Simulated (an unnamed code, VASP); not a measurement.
Al3InAs4 in VASP and in the unnamed code

```
Al In As
1.0
    -2.91865    2.91865    5.82845
     2.91865   -2.91865    5.82845
     2.91865    2.91865   -5.82845
Al In As
3 1 4
Direct
  0.75000 0.25000 0.50000
  0.50000 0.50000 0.00000
  0.25000 0.75000 0.50000
  0.00000 0.00000 0.00000
  0.86706 0.39400 0.00000
  0.60600 0.60600 0.47305
  0.39400 0.86706 0.00000
  0.13294 0.13294 0.52695
```

Alike in both runs: task relaxation of cell and atoms; functional PBE; k mesh 8 × 8 × 8; no spin polarisation.

|  | VASP | unnamed code |
| --- | --- | --- |
| version | VASP 6.6.1 | unnamed code |
| potentials or method | VASP PAW PBE potentials, release 64 (Al, In_d, As) | scalar-relativistic, plane waves, PAW |
| plane-wave cutoff (eV) | 600 | 420 |
| occupations | gaussian, width 0.01 eV | fixed |
| valence electrons in the cell | 42 | 82 |

The unnamed code gave:

| Quantity | Value |
| --- | --- |
| gap on the k mesh at the Fermi level, each at its own relaxed structure (eV) | 1.15 |
| relaxed volume (Å³/atom) | 24.82 |
| relaxed length of the cell vector where the two differ most in proportion (Å) | 7.142 |

**Question.** Estimate VASP's values.

**Answer.** gap on the k mesh at the Fermi level, each at its own relaxed structure (eV): 1.14; relaxed volume (Å³/atom): 24.87; relaxed length of the cell vector where the two differ most in proportion (Å): 7.146.

VASP's potentials hold 42 valence electrons a cell and the unnamed code's 82, so a difference there can come from the potentials and not from the codes.

How long it took:

|  | VASP | unnamed code |
| --- | --- | --- |
| wall time | not given | 69 s |
| run on | 1 core | 4 threads |
| processor | virtual AMD Turin | Arm Neoverse V1 |
| launch command | `mpirun -np 1 vasp_std > vasp.out` | `dft run input.yaml --threads 4 --pin off --max-ram 8192MiB --backend cpu --events-out ev --progress --plain --runs-dir out` |

Each time is that of a single run on a host shared with other jobs, which can slow it. The unnamed code's time covers its whole relaxation, of 4 steps. The unnamed code was a development build.
